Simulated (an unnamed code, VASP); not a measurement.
Two plane-wave programs on SrO

POSCAR

```
SrO
1.0
   -0.0074460814      2.7848344294      2.7848344294
    2.7848344294     -0.0074460814      2.7848344294
    2.7848344294      2.7848344294     -0.0074460814
Sr O
1 1
Direct
   -0.0002431778     -0.0002431778     -0.0002431778
    0.2502431778      0.2502431778      0.2502431778
```

File INCAR.step1:

```
SYSTEM = SrO
PREC = Accurate
ENCUT = 520
EDIFF = 1E-5
ISMEAR = 0
SIGMA = 0.01
LREAL = .FALSE.
LASPH = .TRUE.
NELM = 100
ALGO = Normal
ISIF = 2
LWAVE = .TRUE.
LCHARG = .FALSE.
GGA = PE
NBANDS = 15
```

The input INCAR.step2:

```
SYSTEM = SrO
PREC = Accurate
ENCUT = 520
EDIFF = 1E-7
ISMEAR = 0
SIGMA = 0.01
LREAL = .FALSE.
LASPH = .TRUE.
NELM = 100
ALGO = Normal
ISIF = 2
LWAVE = .FALSE.
LCHARG = .FALSE.
GGA = PE
LHFCALC = .TRUE.
HFSCREEN = 0.2079
PRECFOCK = Normal
ISTART = 1
NBANDS = 15
```

The input KPOINTS:

```
regular mesh
0
G
  6 6 6
  0 0 0
```

Input for the unnamed code:

```yaml
crystal:
  lattice:
    - [-0.0074460814, 2.7848344294, 2.7848344294]
    - [2.7848344294, -0.0074460814, 2.7848344294]
    - [2.7848344294, 2.7848344294, -0.0074460814]
  atoms:
    - { symbol: Sr, position: [-0.0002431778, -0.0002431778, -0.0002431778] }
    - { symbol: O, position: [0.2502431778, 0.2502431778, 0.2502431778] }
kpoints:
  mp_grid: { grid: [6, 6, 6] }
  band_path:
    path:
      - [0.0, 0.0, 0.0]
      - [-0.5, -0.5, 0.0]
      - [-0.375, -0.375, 0.25]
      - [-0.375, 0.0, 0.375]
      - [0.0, 0.0, 0.5]
      - [-0.5, -0.25, 0.25]
      - [0.25, -0.5, -0.25]
    npoints: 1
hamiltonian:
  xc: hse06
scf:
  occupations: { method: fixed }
  n_extra_bands: 4
output:
  forces: true
  stress: true
  eigenvalues: true
```

Change from the starting cell: shear_111 strain -0.4%.

Alike in both runs: task single point; functional HSE06; k mesh 6 × 6 × 6; no spin polarisation.

|  | VASP | unnamed code |
| --- | --- | --- |
| version | VASP 6.6.1 | unnamed code |
| potentials or method | VASP PAW PBE potentials, release 64 (Sr_sv, O) | plane waves, PAW |
| plane-wave cutoff (eV) | 520 | 420 |
| occupations | gaussian, width 0.01 eV | fixed |
| valence electrons in the cell | 16 | 16 |

```tsv
	VASP	unnamed code	unnamed code less VASP
gap on the k mesh at the Fermi level (eV)	3.87	3.87	-0.004
pressure (GPa)	0.4	-0.1	-0.48
traceless stress, the component that is largest in VASP (GPa)	0.07	0.07	0.000
```

The unnamed code's warnings: stress exchange threshold loose, stress scf threshold loose.

Cost of the runs:

- unnamed code: 71 s of wall time on 4 threads (processor not recorded), started by `dft run input.yaml --threads 4 --pin off --max-ram 3686MiB --backend cpu --events-out ev --progress --plain --runs-dir out`.

Each run was timed once on a host shared with other jobs, which can slow it. A time includes anything else that the run computed. The unnamed code was a development build.
